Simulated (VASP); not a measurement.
# Mo2N (R-3m) in VASP: a series of runs

Runs on Mo2N. Level: LDA. Tasks: single point.

Everything below comes from runs of VASP 6.6.1. Logs are shortened: lines on timing, memory, paths and dates and some standing lists are left out, and cuts for length are marked.

### 1 The cell of the first run

The structure is trigonal, space group R-3m (No. 166). The conventional cell has a = 2.858 Å, b = 2.858 Å, c = 14.706 Å, α = 90.00°, β = 90.00°, γ = 120.00°. Mo (site symmetry 3m) has 3 N at 2.12 Å and 9 Mo at 2.79 to 2.86 Å within 2.9 Å. Within 2.9 Å of N (site symmetry -3m) lie 6 Mo at 2.12 Å and 6 N at 2.86 Å.

### 2 Single point, LDA

INCAR

```
SYSTEM = Mo2N
  PREC = Accurate
  ENCUT = 600
  EDIFF = 1E-6
  ISMEAR = 0
  SIGMA = 0.1
  LREAL = .False.
  LASPH = .True.
  NELM = 120
  ALGO = Normal
  ISIF = 2
  LWAVE = .False.
  LCHARG = .True.
  GGA = CA
  LELF = .True.
  LVHAR = .True.
  NBANDS = 24
  GGA_COMPAT = .False.
```

KPOINTS

```
regular mesh
0
Gamma
  12 12 12
  0 0 0
```

POSCAR

```
Mo2N
1.0
    1.4287767871      0.8249046627      4.9019039002
   -1.4287767871      0.8249046627      4.9019039002
    0.0000000000     -1.6498093253      4.9019039002
Mo N
2 1
Direct
    0.2432938728      0.2432938728      0.2432938728
    0.7567061272      0.7567061272      0.7567061272
    0.0000000000      0.0000000000      0.0000000000
```

Potentials or basis: VASP PAW LDA potentials, release 64 (Mo_sv, N).

On the command line:

```console
$ cat potpaw_LDA.64/Mo_sv/POTCAR potpaw_LDA.64/N/POTCAR > POTCAR
$ mpirun -np 1 vasp_std > vasp.out
```

OUTCAR:

```text
SYSTEM = Mo2N
   PREC = Accurate
   ENCUT = 600
   EDIFF = 1E-6
   ISMEAR = 0
   LREAL = .False.
   LASPH = .True.
   NELM = 120
   ISIF = 2
   GGA = CA

 ion  position               nearest neighbor table
   1  0.243  0.243  0.243-   3 2.12   3 2.12   3 2.12   2 2.79   2 2.79   2 2.79   2 3.12   2 3.12
                             2 3.12
   2  0.757  0.757  0.757-   3 2.12   3 2.12   3 2.12   1 2.79   1 2.79   1 2.79   1 3.12   1 3.12
                             1 3.12
   3  0.000  0.000  0.000-   2 2.12   2 2.12   1 2.12   1 2.12   2 2.12   1 2.12

  LATTYP: Found a trigonal (rhomboedric) cell.
 ALAT       =     5.1720917100
 COS(alpha) =     0.8473747694

  Lattice vectors:

 A1 = (   1.4287767871,   0.8249046627,   4.9019039002)
 A2 = (  -1.4287767871,   0.8249046627,   4.9019039002)
 A3 = (   0.0000000000,  -1.6498093253,   4.9019039002)

Analysis of symmetry for initial positions (statically):
=====================================================================
 Subroutine PRICEL returns:
 Original cell was already a primitive cell.

 Routine SETGRP: Setting up the symmetry group for a
 trigonal (rhombohedral) supercell.

 Subroutine GETGRP returns: Found 12 space group operations
 (whereof 12 operations were pure point group operations)
 out of a pool of 12 trial point group operations.

The static configuration has the point symmetry D_3d.

Analysis of symmetry for dynamics (positions and initial velocities):
=====================================================================
 Subroutine PRICEL returns:
 Original cell was already a primitive cell.

 Routine SETGRP: Setting up the symmetry group for a
 trigonal (rhombohedral) supercell.

 Subroutine GETGRP returns: Found 12 space group operations
 (whereof 12 operations were pure point group operations)
 out of a pool of 12 trial point group operations.

The dynamic configuration has the point symmetry D_3d.

 Subroutine INISYM returns: Found 12 space group operations
 (whereof 12 operations are pure point group operations),
 and found     1 'primitive' translations

----------------------------------------------------------------------------------------

                                     Primitive cell

  volume of cell :      34.6644

  direct lattice vectors                    reciprocal lattice vectors
     1.428776787  0.824904663  4.901903900     0.349949694  0.202043550  0.068000789
    -1.428776787  0.824904663  4.901903900    -0.349949694  0.202043550  0.068000789
     0.000000000 -1.649809325  4.901903900     0.000000000 -0.404087101  0.068000789

  length of vectors
     5.172091710  5.172091710  5.172091710     0.409768828  0.409768828  0.409768828

  position of ions in fractional coordinates (direct lattice)
     0.243293873  0.243293873  0.243293873
     0.756706127  0.756706127  0.756706127
     0.000000000  0.000000000  0.000000000

  ion indices of the primitive-cell ions
   primitive index   ion index
                 1           1
                 2           2
                 3           3

----------------------------------------------------------------------------------------

 KPOINTS: regular mesh

Automatic generation of k-mesh.
 Grid dimensions read from file:
 generate k-points for:   12   12   12

 Generating k-lattice:

  Cartesian coordinates                     Fractional coordinates (reciprocal lattice)
     0.029162475  0.016836963  0.005666732     0.083333333  0.000000000  0.000000000
    -0.029162475  0.016836963  0.005666732     0.000000000  0.083333333  0.000000000
     0.000000000 -0.033673925  0.005666732    -0.000000000 -0.000000000  0.083333333

  Length of vectors
     0.034147402  0.034147402  0.034147402

  Shift w.r.t. Gamma in fractional coordinates (k-lattice)
     0.000000000  0.000000000  0.000000000

 Subroutine IBZKPT returns following result:
 ===========================================

 Found    189 irreducible k-points:

 Following reciprocal coordinates:
            Coordinates               Weight
  0.000000  0.000000  0.000000      1.000000
  0.083333  0.000000  0.000000      6.000000
  0.166667 -0.000000  0.000000      6.000000
  0.250000  0.000000  0.000000      6.000000
  0.333333  0.000000  0.000000      6.000000
  0.416667  0.000000  0.000000      6.000000
[... 16 lines left out ...]
  0.500000  0.166667  0.000000     12.000000
 -0.416667  0.166667 -0.000000     12.000000
 [... further k-points ...]
   k-points           NKPTS =    189   k-points in BZ     NKDIM =    189   number of bands    NBANDS=     24
   number of dos      NEDOS =    301   number of ions     NIONS =      3
   total plane-waves  NPLWV =  74088
   dimension x,y,z NGX =    42 NGY =   42 NGZ =   42
   dimension x,y,z NGXF=    84 NGYF=   84 NGZF=   84
   ions per type =               2   1
   NGX,Y,Z   is equivalent  to a cutoff of  13.50, 13.50, 13.50 a.u.
   NGXF,Y,Z  is equivalent  to a cutoff of  27.00, 27.00, 27.00 a.u.
 SYSTEM =  Mo2N
   PREC   = accura    normal or accurate (medium, high low for compatibility)
   ISTART =      0    job   : 0-new  1-cont  2-samecut
   ICHARG =      2    charge: 1-file 2-atom 10-const
   ISPIN  =      1    spin polarized calculation?
   LNONCOLLINEAR =      F non collinear calculations
   LSORBIT =      F    spin-orbit coupling
   LASPH  =      T    aspherical Exc in radial PAW
   ENCUT  =  600.0 eV  44.10 Ry    6.64 a.u.  10.33 10.33 10.33*2*pi/ulx,y,z
   NELM   =    120;   NELMIN=  2; NELMDL= -5     # of ELM steps
   EDIFF  = 0.1E-05   stopping-criterion for ELM
   LREAL  =      F    real-space projection
   EDIFFG = 0.1E-04   stopping-criterion for IOM
   NSW    =      0    number of steps for IOM
   IBRION =     -1    ionic relax: 0-MD 1-quasi-New 2-CG
   NFREE  =      0    steps in history (QN), initial steepest desc. (CG)
   ISIF   =      2    stress and relaxation
   ISYM   =      2    0-nonsym 1-usesym 2-fastsym
   POTIM  = 0.5000    time-step for ionic-motion
   TEBEG  =    0.0;   TEEND  =   0.0 temperature during run
   PSTRESS=    0.0 pullay stress
   NELECT =      33.0000    total number of electrons
   NUPDOWN=      -1.0000    fix difference up-down
   EMIN   =  10.00;   EMAX   =-10.00  energy-range for DOS
   EFERMI =   0.00;   METHOD = LEGACY
   ISMEAR =     0;   SIGMA  =   0.10  broadening in eV -4-tet -1-fermi 0-gaus
   EFERMI_NEDOS =   21; number of points for ismear=-14 and -15
   IALGO  =     38    algorithm
   IMIX   =      4    mixing-type and parameters
     AMIX     =   0.40;   BMIX     =  1.00
     AMIX_MAG =   1.60;   BMIX_MAG =  1.00
  volume/ion in A,a.u.               =      11.55        77.98
  Fermi-wavevector in a.u.,A,eV,Ry     =   1.610465  3.043338 35.288057  2.593599
  Thomas-Fermi vector in A             =   2.706011
   LORBIT       =      0    0 simple, 1 ext, 2 COOP (PROOUT), +10 PAW based schemes
   GGA     = CA    functional components
   LHFCALC =     F    Hartree Fock is set to
   AEXX    =    0.0000 exact exchange contribution
   IVDW    =     0    specifies the selected vdW correction
   LEPSILON=     F    determine dielectric tensor
   LRPA    =     F    only Hartree local field effects (RPA)
 non-spin polarized calculation
 Gauss-broadening in eV      SIGMA  =   0.10
  energy-cutoff  :      600.00
  volume of cell :       34.66
 maximum number of plane-waves:      1170
 NGX is ok and might be reduce to    42

 number of electron      33.0000000 magnetization

 Free energy of the ion-electron system (eV)
  ---------------------------------------------------
  ext. energy  EPLUGINS =         0.00000000
  ---------------------------------------------------
  free energy    TOTEN  =       -34.61532794 eV

  energy without entropy =      -34.60613615  energy(sigma->0) =      -34.61073204

 E-fermi :  13.2244     XC(G=0): -14.0133

 val. band max:       13.2244259712   @ k =   0.5000   0.4167   0.1667
 cond. band min:      13.2244553772   @ k =   0.5000   0.2500   0.1667
 fundamental gap:      0.0000294060
 Fermi energy:        13.2244312977

 k-point     1 :       0.0000    0.0000    0.0000
  band No.  band energies     occupation
      1     -47.9004      2.00000
      2     -47.7261      2.00000
      3     -22.7748      2.00000
      4     -21.6731      2.00000
      5     -21.6731      2.00000
      6     -21.6510      2.00000
[... 16 lines left out ...]
     23      17.0581      0.00000
     24      20.1116      0.00000

 k-point     2 :       0.0833    0.0000    0.0000
  band No.  band energies     occupation
      1     -47.8880      2.00000
      2     -47.7194      2.00000
      3     -22.7441      2.00000
      4     -21.7601      2.00000
      5     -21.6882      2.00000
      6     -21.6390      2.00000
[... 16 lines left out ...]
     23      17.1658      0.00000
     24      20.8217      0.00000

 k-point     3 :       0.1667   -0.0000    0.0000
  band No.  band energies     occupation
      1     -47.8536      2.00000
      2     -47.7017      2.00000
      3     -22.6565      2.00000
      4     -21.9472      2.00000
      5     -21.8270      2.00000
      6     -21.7290      2.00000
[... 16 lines left out ...]
     23      17.5040      0.00000
     24      22.3255      0.00000

 k-point     4 :       0.2500    0.0000    0.0000
  band No.  band energies     occupation
      1     -47.8045      2.00000
      2     -47.6791      2.00000
      3     -22.5261      2.00000
      4     -22.1883      2.00000
      5     -22.0924      2.00000
      6     -21.7839      2.00000
[... 16 lines left out ...]
     23      17.9837      0.00000
     24      23.4657      0.00000

 k-point     5 :       0.3333    0.0000    0.0000
  band No.  band energies     occupation
      1     -47.7513      2.00000
      2     -47.6601      2.00000
      3     -22.4346      2.00000
      4     -22.3984      2.00000
      5     -22.3066      2.00000
      6     -21.8377      2.00000
[... 16 lines left out ...]
     23      18.4450      0.00000
     24      23.4184      0.00000

 k-point     6 :       0.4167    0.0000    0.0000
  band No.  band energies     occupation
      1     -47.7058      2.00000
      2     -47.6525      2.00000
      3     -22.5925      2.00000
      4     -22.5500      2.00000
      5     -22.1838      2.00000
      6     -21.8764      2.00000
[... 16 lines left out ...]
     23      19.5495      0.00000
     24      23.1223      0.00000
[... 379 lines left out ...]
 k-point    21 :       0.3333    0.1667   -0.0000
  band No.  band energies     occupation
      1     -47.7764      2.00000
      2     -47.6713      2.00000
      3     -22.4772      2.00000
      4     -22.2693      2.00000
      5     -22.1637      2.00000
      6     -21.8584      2.00000
[... 16 lines left out ...]
     23      18.1879      0.00000
     24      23.2153      0.00000

 k-point    22 :       0.4167    0.1667    0.0000
  band No.  band energies     occupation
      1     -47.7290      2.00000
      2     -47.6559      2.00000
      3     -22.4666      2.00000
      4     -22.4172      2.00000
      5     -22.2322      2.00000
      6     -21.9401      2.00000
[... 16 lines left out ...]
     23      19.2337      0.00000
     24      23.5229      0.00000

 k-point    23 :       0.5000    0.1667    0.0000
  band No.  band energies     occupation
      1     -47.6887      2.00000
      2     -47.6501      2.00000
      3     -22.5534      2.00000
      4     -22.5154      2.00000
      5     -22.1690      2.00000
      6     -22.0421      2.00000
[... 16 lines left out ...]
     23      20.6631      0.00000
     24      23.5033      0.00000

 k-point    24 :      -0.4167    0.1667   -0.0000
  band No.  band energies     occupation
      1     -47.6724      2.00000
      2     -47.6494      2.00000
      3     -22.5912      2.00000
      4     -22.5423      2.00000
      5     -22.1461      2.00000
      6     -22.0880      2.00000
[... 16 lines left out ...]
     23      21.4098      0.00000
     24      23.1432      0.00000

 [... further k-points ...]
[... 5 lines left out ...]
  --------------------------------------------------------------------------------------
  -------------------------------------------------------------------------------------
  Total        0.3069961      0.3069961      0.3128493      0.0000000      0.0000000      0.0000000
  in kB       14.1892417     14.1892417     14.4597773      0.0000000      0.0000000      0.0000000
  external PRESSURE =      14.2794203 kB  Pullay stress =       0.0000000 kB

 VOLUME and BASIS-vectors are now :
 -----------------------------------------------------------------------------
  energy-cutoff  :      600.00
  volume of cell :       34.66
      direct lattice vectors                 reciprocal lattice vectors
     1.428776787  0.824904663  4.901903900     0.349949694  0.202043550  0.068000789
    -1.428776787  0.824904663  4.901903900    -0.349949694  0.202043550  0.068000789
     0.000000000 -1.649809325  4.901903900     0.000000000 -0.404087101  0.068000789

 POSITION                                       TOTAL-FORCE (eV/Angst)
 -----------------------------------------------------------------------------------
      0.00000      0.00000      3.57781         0.000000     -0.000000     -0.031005
      0.00000      0.00000     11.12790         0.000000      0.000000      0.031005
      0.00000      0.00000      0.00000         0.000000     -0.000000     -0.000000
 -----------------------------------------------------------------------------------
    total drift:                                0.000000     -0.000000      0.000000

  FREE ENERGIE OF THE ION-ELECTRON SYSTEM (eV)
  ---------------------------------------------------
  free  energy   TOTEN  =       -34.6153279400 eV

  energy  without entropy=      -34.6061361466  energy(sigma->0) =      -34.61073204
```

Wall time 7.1 min (1 thread of Oxide Virtual Turin-like, shared host); peak memory 0.3 GiB.

What came out:

```
Free energy            : -34.6153 eV
Pressure               : 1.4 GPa
Largest force          : 0.031 eV/Å
Band gap on the k mesh : zero (an odd number of electrons rules out a gap without spin polarisation)
```

Forces on the atoms (eV/Å):
```
Mo   0.000  0.000 -0.031
Mo   0.000  0.000  0.031
N    0.000  0.000  0.000
```

### 3 Single point, LDA

INCAR

```
SYSTEM = Mo2N
ALGO = Normal
EDIFF = 1E-6
ENCUT = 600
GGA = CA
GGA_COMPAT = .False.
ISIF = 2
ISMEAR = 0
LASPH = .True.
LCHARG = .False.
LREAL = .False.
LWAVE = .False.
NBANDS = 24
NELM = 120
PREC = Accurate
SIGMA = 0.1
```

KPOINTS

```
k-points
0
Gamma
  18 18 18
  0 0 0
```

POSCAR

```
Mo2N
1.0
    1.4296491019      0.8254082938      4.8963208734
   -1.4296491019      0.8254082938      4.8963208734
    0.0000000000     -1.6508165876      4.8963208734
Mo N
2 1
Direct
    0.2432790841      0.2432790841      0.2432790841
    0.7567209159      0.7567209159      0.7567209159
    0.0000000000      0.0000000000      0.0000000000
```

Potentials or basis: VASP PAW LDA potentials, release 64 (Mo_sv, N).

On the command line:

```console
$ cat potpaw_LDA.64/Mo_sv/POTCAR potpaw_LDA.64/N/POTCAR > POTCAR
$ mpirun -np 1 vasp_std > vasp.out
```

It took 22 min on 1 thread of Oxide Virtual Turin-like, shared host; peak memory 0.57 GiB.

It converged, with:

```yaml
Free_energy: -34.6161 eV
Pressure: 1.4 GPa
Largest_force: 0.038 eV/Å
Band_gap_on_the_k_mesh: zero (an odd number of electrons rules out a gap without spin polarisation)
```

Forces in eV/Å, atoms in the order of the input:
```
Mo   0.000  0.000 -0.038
Mo   0.000  0.000  0.038
N    0.000  0.000  0.000
```

Levels at points of the mesh, in eV from the Fermi level:
```
           k point  band 12  band 13  band 14  band 15  band 16  band 17  band 18  band 19  band 20  band 21
(0.00, 0.00, 0.00)    -5.44    -3.91    -1.78    -1.59    -1.59    -0.32     0.47     0.47     1.06     1.06
(0.50, 0.00, 0.00)    -5.54    -4.35    -3.06    -1.29    -1.00    -0.44     2.95     3.02     3.09     3.64
(0.50, 0.50, 0.00)    -5.91    -5.11    -2.73    -0.77     0.31     1.61     2.24     3.16     3.44     3.67
(0.50, 0.50, 0.50)    -5.21    -4.21    -1.95    -1.55    -1.55    -0.40    -0.40     0.44     1.10     1.10
```

[end of part 1 of 2]
